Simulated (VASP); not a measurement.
# Ni (C2/c) in VASP: single point with r2SCAN

Aim: the single point of Ni with r2SCAN.

All numbers are computed with VASP 6.6.1; they aren't measurements. Logs are shortened: lines on timing, memory, paths and dates and some standing lists are left out, and cuts for length are marked.

## Step 1: The cell of the first run

The typed cell holds 2 atoms: a = 4.282 Å, b = 4.282 Å, c = 2.454 Å, α = 97.83°, β = 97.83°, γ = 147.51°.

## Step 2: Single point, r2SCAN (10.55 Å³/atom)

File POSCAR:

```
Ni
1.0
   -2.9065845060      2.9072470474      1.1977347967
    2.9072470474     -2.9065845060      1.1977347967
    1.5146380653      1.5146380653     -1.1965213509
Ni
2
Direct
    0.0000382578      0.9999617422      0.0000000000
    0.7499617422      0.2500382578      0.5000000000
```

File INCAR.step1:

```
SYSTEM = Ni
  PREC = Accurate
  ENCUT = 520
  ISMEAR = -1
  SIGMA = 0.1
  LREAL = .False.
  LASPH = .True.
  NELM = 80
  NBANDS = 17
  GGA = PE
  ALGO = Normal
  EDIFF = 1E-4
  LWAVE = .True.
  LCHARG = .False.
```

File INCAR.step2:

```
SYSTEM = Ni
  PREC = Accurate
  ENCUT = 520
  EDIFF = 1E-6
  ISMEAR = -1
  SIGMA = 0.1
  LREAL = .False.
  LASPH = .True.
  NELM = 80
  ALGO = Normal
  ISIF = 2
  LWAVE = .False.
  LCHARG = .False.
  METAGGA = R2SCAN
  LMIXTAU = .True.
  NBANDS = 17
  ISTART = 1
```

File KPOINTS:

```
regular mesh
0
Gamma
  17 17 16
  0 0 0
```

Potentials or basis: VASP PAW PBE potentials, release 64 (Ni).

Launch:

```
$ cat potpaw_PBE.64/Ni/POTCAR > POTCAR
$ cp INCAR.step1 INCAR
$ mpirun -np 1 vasp_std > vasp.out
$ cp INCAR.step2 INCAR
$ mpirun -np 1 vasp_std > vasp.out
```

OUTCAR:

```text
SYSTEM = Ni
   PREC = Accurate
   ENCUT = 520
   EDIFF = 1E-6
   ISMEAR = -1
   LREAL = .False.
   LASPH = .True.
   NELM = 80
   ISIF = 2
   METAGGA = R2SCAN
   ISTART = 1

 ion  position               nearest neighbor table
   1  0.000  1.000  0.000-   2 2.39   2 2.39   2 2.39   2 2.39   2 2.93   2 2.93   2 2.93   2 2.93

   2  0.750  0.250  0.500-   1 2.39   1 2.39   1 2.39   1 2.39   1 2.93   1 2.93   1 2.93   1 2.93

  LATTYP: Found a base centered monoclinic cell.
 ALAT       =     2.3954697766
 B/A-ratio  =     3.4323119049
 C/A-ratio  =     1.0242469379
 COS(beta)  =    -0.4873274073

  Lattice vectors:

 A1 = (  -2.9065845060,   2.9072470474,   1.1977347967)
 A2 = (   2.9072470474,  -2.9065845060,   1.1977347967)
 A3 = (   1.5146380653,   1.5146380653,  -1.1965213509)

Analysis of symmetry for initial positions (statically):
=====================================================================
 Subroutine PRICEL returns:
 Original cell was already a primitive cell.

 Routine SETGRP: Setting up the symmetry group for a
 base centered monoclinic supercell.

 Subroutine GETGRP returns: Found  4 space group operations
 (whereof  2 operations were pure point group operations)
 out of a pool of  4 trial point group operations.

The static configuration has the point symmetry C_2 .
 The point group associated with its full space group is C_2h.

Analysis of symmetry for dynamics (positions and initial velocities):
=====================================================================
 Subroutine PRICEL returns:
 Original cell was already a primitive cell.

 Routine SETGRP: Setting up the symmetry group for a
 base centered monoclinic supercell.

 Subroutine GETGRP returns: Found  4 space group operations
 (whereof  2 operations were pure point group operations)
 out of a pool of  4 trial point group operations.

The dynamic configuration has the point symmetry C_2 .
 The point group associated with its full space group is C_2h.

 Subroutine INISYM returns: Found  4 space group operations
 (whereof  2 operations are pure point group operations),
 and found     1 'primitive' translations

----------------------------------------------------------------------------------------

                                     Primitive cell
[... 85 lines left out ...]
   ISPIN  =      1    spin polarized calculation?
   LNONCOLLINEAR =      F non collinear calculations
   LSORBIT =      F    spin-orbit coupling
   LASPH  =      T    aspherical Exc in radial PAW
   ENCUT  =  520.0 eV  38.22 Ry    6.18 a.u.   7.96  7.96  4.56*2*pi/ulx,y,z
   NELM   =     80;   NELMIN=  2; NELMDL=  0     # of ELM steps
   EDIFF  = 0.1E-05   stopping-criterion for ELM
   LREAL  =      F    real-space projection
   EDIFFG = 0.1E-04   stopping-criterion for IOM
   NSW    =      0    number of steps for IOM
   IBRION =     -1    ionic relax: 0-MD 1-quasi-New 2-CG
   NFREE  =      0    steps in history (QN), initial steepest desc. (CG)
   ISIF   =      2    stress and relaxation
   ISYM   =      2    0-nonsym 1-usesym 2-fastsym
   POTIM  = 0.5000    time-step for ionic-motion
   TEBEG  =    0.0;   TEEND  =   0.0 temperature during run
   PSTRESS=    0.0 pullay stress
   NELECT =      20.0000    total number of electrons
   NUPDOWN=      -1.0000    fix difference up-down
   EMIN   =  10.00;   EMAX   =-10.00  energy-range for DOS
   EFERMI =   0.00;   METHOD = LEGACY
   ISMEAR =    -1;   SIGMA  =   0.10  broadening in eV -4-tet -1-fermi 0-gaus
   EFERMI_NEDOS =   21; number of points for ismear=-14 and -15
   IALGO  =     38    algorithm
   IMIX   =      4    mixing-type and parameters
     AMIX     =   0.40;   BMIX     =  1.00
     AMIX_MAG =   1.60;   BMIX_MAG =  1.00
  volume/ion in A,a.u.               =      10.55        71.19
  Fermi-wavevector in a.u.,A,eV,Ry     =   1.608172  3.039005 35.187629  2.586218
  Thomas-Fermi vector in A             =   2.704084
   LORBIT       =      0    0 simple, 1 ext, 2 COOP (PROOUT), +10 PAW based schemes
   METAGGA = R2SCAN    functional components
   LHFCALC =     F    Hartree Fock is set to
   AEXX    =    0.0000 exact exchange contribution
   IVDW    =     0    specifies the selected vdW correction
   LEPSILON=     F    determine dielectric tensor
   LRPA    =     F    only Hartree local field effects (RPA)
 non-spin polarized calculation
  energy-cutoff  :      520.00
  volume of cell :       21.10
 maximum number of plane-waves:       585
   NGX = 15   NGY = 15   NGZ =  9

 number of electron      20.0000016 magnetization

 Free energy of the ion-electron system (eV)
  ---------------------------------------------------
  ext. energy  EPLUGINS =         0.00000000
  ---------------------------------------------------
  free energy    TOTEN  =       -23.58557155 eV

  energy without entropy =      -23.42673232  energy(sigma->0) =      -23.50615193

 E-fermi :   9.4406     XC(G=0): -14.5526

 val. band max:        9.4406167486   @ k =  -0.4118   0.3529   0.5000
 cond. band min:       9.4408380032   @ k =  -0.1765  -0.2353   0.3750
 fundamental gap:      0.0002212546
 Fermi energy:         9.4406435185

 k-point     1 :       0.0000    0.0000    0.0000
  band No.  band energies     occupation
      1       0.0504      2.00000
      2       4.7123      2.00000
      3       7.0236      2.00000
      4       7.3222      2.00000
      5       7.7778      2.00000
      6       7.8001      2.00000
[... 457 lines left out ...]
      4       7.3537      2.00000
      5       7.7300      2.00000
      6       7.7924      2.00000
[... 9 lines left out ...]
     16      34.7354      0.00000
     17      36.0854      0.00000

 [... further k-points ...]

------------------------ aborting loop because EDIFF is reached ----------------------------------------

  FORCE on cell =-STRESS in cart. coord.  units (eV):
  Direction    XX          YY          ZZ          XY          YZ          ZX
  --------------------------------------------------------------------------------------
  -------------------------------------------------------------------------------------
  Total        0.0950741      0.0950741      0.1148599      0.0204527     -0.0057117     -0.0057117
  in kB        7.2196459      7.2196459      8.7221232      1.5531141     -0.4337326     -0.4337313
  external PRESSURE =       7.7204716 kB  Pullay stress =       0.0000000 kB

 VOLUME and BASIS-vectors are now :
 -----------------------------------------------------------------------------
  energy-cutoff  :      520.00
  volume of cell :       21.10
      direct lattice vectors                 reciprocal lattice vectors
    -2.906584506  2.907247047  1.197734797     0.078850890  0.250854497  0.417363493
     2.907247047 -2.906584506  1.197734797     0.250854497  0.078850890  0.417363493
     1.514638065  1.514638065 -1.196521351     0.330039757  0.330039757 -0.000182565

 POSITION                                       TOTAL-FORCE (eV/Angst)
 -----------------------------------------------------------------------------------
      2.90702     -2.90636      1.19773         0.002276     -0.002276      0.000000
     -0.69559      2.21089      0.59947        -0.002276      0.002276     -0.000000
 -----------------------------------------------------------------------------------
    total drift:                                0.000000      0.000000     -0.000000

  FREE ENERGIE OF THE ION-ELECTRON SYSTEM (eV)
  ---------------------------------------------------
  free  energy   TOTEN  =       -23.5855715513 eV

  energy  without entropy=      -23.4267323166  energy(sigma->0) =      -23.50615193
```

OUTCAR.step1:

```text
SYSTEM = Ni
   PREC = Accurate
   ENCUT = 520
   ISMEAR = -1
   LREAL = .False.
   LASPH = .True.
[... 706 lines left out ...]
      2.90702     -2.90636      1.19773         0.002670     -0.002670      0.000000
     -0.69559      2.21089      0.59947        -0.002670      0.002670     -0.000000
 -----------------------------------------------------------------------------------
    total drift:                                0.000000      0.000000     -0.000000

  FREE ENERGIE OF THE ION-ELECTRON SYSTEM (eV)
  ---------------------------------------------------
  free  energy   TOTEN  =       -10.7550572027 eV

  energy  without entropy=      -10.5897926975  energy(sigma->0) =      -10.67242495
```

OSZICAR.step1:

```text
N       E                     dE             d eps       ncg     rms          rms(c)
DAV:   1     0.879287237253E+02    0.87929E+02   -0.93194E+03 44674   0.168E+03
DAV:   2    -0.956451395803E+01   -0.97493E+02   -0.91614E+02 42077   0.255E+02
DAV:   3    -0.127341468863E+02   -0.31696E+01   -0.30967E+01 47239   0.607E+01
DAV:   4    -0.127743360621E+02   -0.40189E-01   -0.40170E-01 52093   0.576E+00
DAV:   5    -0.127752435555E+02   -0.90749E-03   -0.90746E-03 47744   0.788E-01    0.140E+01
DAV:   6    -0.113573957849E+02    0.14178E+01   -0.10063E+01 43885   0.683E+01    0.785E+00
DAV:   7    -0.107931383052E+02    0.56426E+00   -0.20243E+00 44199   0.279E+01    0.266E+00
DAV:   8    -0.107583247617E+02    0.34814E-01   -0.16281E-02 64312   0.223E+00    0.715E-01
DAV:   9    -0.107550425833E+02    0.32822E-02   -0.10279E-03 62432   0.391E-01    0.540E-02
DAV:  10    -0.107550572027E+02   -0.14619E-04   -0.54720E-05 27506   0.842E-02
   1 F= -.10755057E+02 E0= -.10672425E+02  d E =-.165265E+00
```

Wall time 19 min (1 thread of Intel Xeon Platinum 8375C at 2.90GHz (Ice Lake), shared host); peak memory 0.46 GiB.

What came out:

| Property | Result |
| --- | --- |
| Free energy | -23.5856 eV |
| Pressure | 0.8 GPa |
| Largest force | 0.003 eV/Å |
| Band gap on the k mesh | zero (bands 10 and 11 overlap by 0.88 eV) |

Forces in eV/Å, atoms in the order of the input:
```
Ni   0.002 -0.002  0.000
Ni  -0.002  0.002  0.000
```

Stress tensor (GPa, compression positive):
```
 0.72  0.16 -0.04
 0.16  0.72 -0.04
-0.04 -0.04  0.87
```

Caveat: the PAW data sets were made with another functional, which shifts forces and pressure a little; the run has no spin polarisation.
